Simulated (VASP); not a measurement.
Set up this calculation in VASP 6.6.1, as the native input.

- Task: single point
- Functional: PBE
- Potentials or basis: VASP PAW PBE potentials, release 64 (Hf_pv, C)
- Cutoff: 520 eV
- k mesh: 12 × 12 × 8
- Occupations: gaussian, width 0.05 eV
- Spin: no spin polarisation
- Dipole correction: no
- Further INCAR settings: ALGO = Normal; EDIFF = 1e-06; NBANDS = 22

The structure of HfC lies in POSCAR:

```
HfC
1.0
    3.3299329653      0.0000000000      0.0000000000
   -1.6649664827      2.8838065409      0.0000000000
    0.0000000000      0.0000000000      5.2274907433
Hf C
2 2
Direct
    0.3333333333      0.6666666667      0.2500000000
    0.7013430566      0.4026861131      0.7500000000
    0.0000000000      0.0000000000      0.0000000000
    0.0000000000      0.0000000000      0.5000000000
```

This cell differs from its parent crystal: atom 2 (Hf) moved 0.2 Å along y.

The input as run:

INCAR

```
PREC = Accurate ; ENCUT = 520
EDIFF = 1E-6 ; ISMEAR = 0
SIGMA = 0.05 ; LREAL = False
LASPH = True ; NELM = 60
ALGO = Normal ; ISIF = 2
LWAVE = False ; LCHARG = False
GGA = PE ; NBANDS = 22
```

KPOINTS

```
regular mesh
0
Gamma
  12 12 8
```

Potentials or basis: VASP PAW PBE potentials, release 64 (Hf_pv, C).

Launch:

```sh
$ cat potpaw_PBE.64/Hf_pv/POTCAR potpaw_PBE.64/C/POTCAR > POTCAR
$ mpirun -np 1 vasp_std > vasp.out
```

It gave:

- Pressure: 2.3 GPa
- Largest force: 3.414 eV/Å
- Band gap on the k mesh: zero (bands 14 and 15 overlap by 0.99 eV)

Caveat: the cell differs from its parent crystal (atom 2 (Hf) moved 0.2 Å along y); spin-orbit coupling is left out, which moves the levels of the heavy elements; forces of over 1 eV/Å act on the atoms, so gaps and moduli don't describe the material at rest.

Wall time 110 s on 1 thread of Intel(R) Xeon(R) 6975P-C (Granite Rapids), on a shared host, peak memory 0.34 GiB.
